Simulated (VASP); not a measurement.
Set up this calculation in VASP 6.6.1, as the native input.

```
Task                               : single point
Functional                         : HSE06
Potentials or basis                : VASP PAW PBE potentials, release 64 (Al, N)
Cutoff                             : 520 eV
k mesh                             : 2 × 2 × 2
Occupations                        : gaussian, width 0.01 eV
Spin                               : no spin polarisation
Dipole correction                  : no
Grid for exact exchange (PRECFOCK) : Fast
Further INCAR settings             : LREAL = Auto; ALGO = Normal; EDIFF = 1e-07; NBANDS = 46
Share of exact exchange            : 0.25
Screening parameter                : 0.2079 1/Å
```

The system is AlN.

```
CELL_PARAMETERS angstrom
0.00000 0.00000 4.96851
-3.10502 -5.37804 0.00000
6.21003 0.00000 0.00000
ATOMIC_POSITIONS crystal
Al 0.49899 0.33333 0.16667
Al 0.49899 0.33333 0.66667
Al 0.49899 0.83333 0.16667
Al 0.49899 0.83333 0.66667
Al 0.99899 0.16667 0.83333
Al 0.99899 0.16667 0.33333
Al 0.99899 0.66667 0.83333
Al 0.99899 0.66667 0.33333
N 0.88101 0.33333 0.16667
N 0.88101 0.33333 0.66667
N 0.88101 0.83333 0.16667
N 0.88101 0.83333 0.66667
N 0.38101 0.16667 0.83333
N 0.38101 0.16667 0.33333
N 0.38101 0.66667 0.83333
N 0.38101 0.66667 0.33333
```

The input as run:

POSCAR

```
AlN
1.0
    0.0000000000      0.0000000000      4.9685071323
   -3.1050151151     -5.3780439376      0.0000000000
    6.2100302301      0.0000000000      0.0000000000
Al N
8 8
Direct
    0.4989857449      0.3333333333      0.1666666667
    0.4989857449      0.3333333333      0.6666666667
    0.4989857449      0.8333333333      0.1666666667
    0.4989857449      0.8333333333      0.6666666667
    0.9989857449      0.1666666667      0.8333333333
    0.9989857449      0.1666666667      0.3333333333
    0.9989857449      0.6666666667      0.8333333333
    0.9989857449      0.6666666667      0.3333333333
    0.8810142551      0.3333333333      0.1666666667
    0.8810142551      0.3333333333      0.6666666667
    0.8810142551      0.8333333333      0.1666666667
    0.8810142551      0.8333333333      0.6666666667
    0.3810142551      0.1666666667      0.8333333333
    0.3810142551      0.1666666667      0.3333333333
    0.3810142551      0.6666666667      0.8333333333
    0.3810142551      0.6666666667      0.3333333333
```

INCAR.step1

```
SYSTEM = AlN
  ALGO = Normal
  EDIFF = 1E-5
  ENCUT = 520
  GGA = PE
  ISIF = 2
  ISMEAR = 0
  LASPH = .True.
  LCHARG = .False.
  LREAL = Auto
  LWAVE = .True.
  NBANDS = 46
  NELM = 80
  PREC = Accurate
  SIGMA = 0.01
```

INCAR.step2

```
SYSTEM = AlN
  ALGO = Normal
  EDIFF = 1E-7
  ENCUT = 520
  GGA = PE
  HFSCREEN = 0.2079
  ISIF = 2
  ISMEAR = 0
  ISTART = 1
  LASPH = .True.
  LCHARG = .False.
  LHFCALC = .True.
  LREAL = Auto
  LWAVE = .False.
  NBANDS = 46
  NELM = 80
  PREC = Accurate
  PRECFOCK = Fast
  SIGMA = 0.01
```

KPOINTS

```
k-points
0
Gamma
  2 2 2
  0 0 0
```

Potentials or basis: VASP PAW PBE potentials, release 64 (Al, N).

Command:

```console
$ cat potpaw_PBE.64/Al/POTCAR potpaw_PBE.64/N/POTCAR > POTCAR
$ cp INCAR.step1 INCAR
$ mpirun -np 1 vasp_std > vasp.out
$ cp INCAR.step2 INCAR
$ mpirun -np 1 vasp_std > vasp.out
```

Results of the run:

```
Pressure               : -0.2 GPa
Largest force          : 0.013 eV/Å
Band gap on the k mesh : 5.63 eV
```

Caveat: the k points lie up to 0.63 Å⁻¹ apart; the PAW data sets were made with another functional, which shifts forces and pressure a little.

Wall time 10 min on 1 thread of AMD EPYC 7R13 Processor (Zen 3), on a shared host, peak memory 0.37 GiB.
